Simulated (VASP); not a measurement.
# InP: relaxation of cell and atoms with r2SCAN

InP:

```
In P
1.0
     0.00000    2.93050    2.93050
     2.93050    0.00000    2.93050
     2.93050    2.93050    0.00000
In P
1 1
Cartesian
  0.0000 0.0000 0.0000
  4.3957 4.3957 4.3957
```

```yaml
Program: VASP 6.6.1
Task: relaxation of cell and atoms
Functional: r2SCAN
Potentials_or_basis: VASP PAW PBE potentials, release 64 (In_d, P)
Cutoff: 600 eV
k_mesh: 8 × 8 × 8
Occupations: fermi-dirac, width 0.05 eV
Spin: no spin polarisation
Dipole_correction: no
Further_INCAR_settings: ALGO = Normal; EDIFF = 1e-07; IBRION = 2; EDIFFG = -0.01; NSW = 60; ISIF = 3
```

| Property | Result |
| --- | --- |
| Relaxed volume | 25.73 Å³/atom |
| Relaxed cell | a = 4.175 Å, b = 4.175 Å, c = 4.175 Å, α = 60.00°, β = 60.00°, γ = 60.00° |
| Space group after relaxing (to 0.1 Å) | F-43m (No. 216) |
| Energy gained by relaxing | 2.8 meV/atom |
| Ionic steps | 3 |
| Pressure after relaxing | 0.0 GPa |
| Band gap on the k mesh | 1.04 eV |

Step by step:
```tsv
step	energy change (eV)	largest force (eV/Å)	pressure (GPa)	volume (Å³)
1	0.0000	0.0000	1.60	50.33
2	-0.0033	0.0000	-0.90	52.19
3	-0.0055	0.0000	0.01	51.46
```

Final structure:
```
CELL_PARAMETERS angstrom
0.00000 2.95217 2.95217
2.95217 0.00000 2.95217
2.95217 2.95217 0.00000
ATOMIC_POSITIONS crystal
In 0.00000 0.00000 0.00000
P 0.75000 0.75000 0.75000
```

Levels at points of the mesh, in eV from the valence-band top:
```
           k point  band 5  band 6  band 7  band 8  band 9  band 10  band 11  band 12  band 13
(0.00, 0.00, 0.00)  -14.45  -11.85    0.00    0.00    0.00     1.04     4.44     4.44     4.44
(0.50, 0.00, 0.00)  -14.43  -10.11   -5.76   -0.98   -0.98     1.81     5.16     5.16     7.50
(0.50, 0.50, 0.00)  -14.41   -9.46   -5.78   -2.33   -2.33     2.04     2.55     9.74    10.16
```

Run time: 2.4 min on 1 thread of Intel(R) Xeon(R) 6975P-C (Granite Rapids) (shared host), peak memory 0.24 GiB.

Caveat: the PAW data sets were made with another functional, which shifts forces and pressure a little; spin-orbit coupling is left out, which moves the levels of the heavy elements. Zero-point motion and thermal expansion aren't in these numbers.
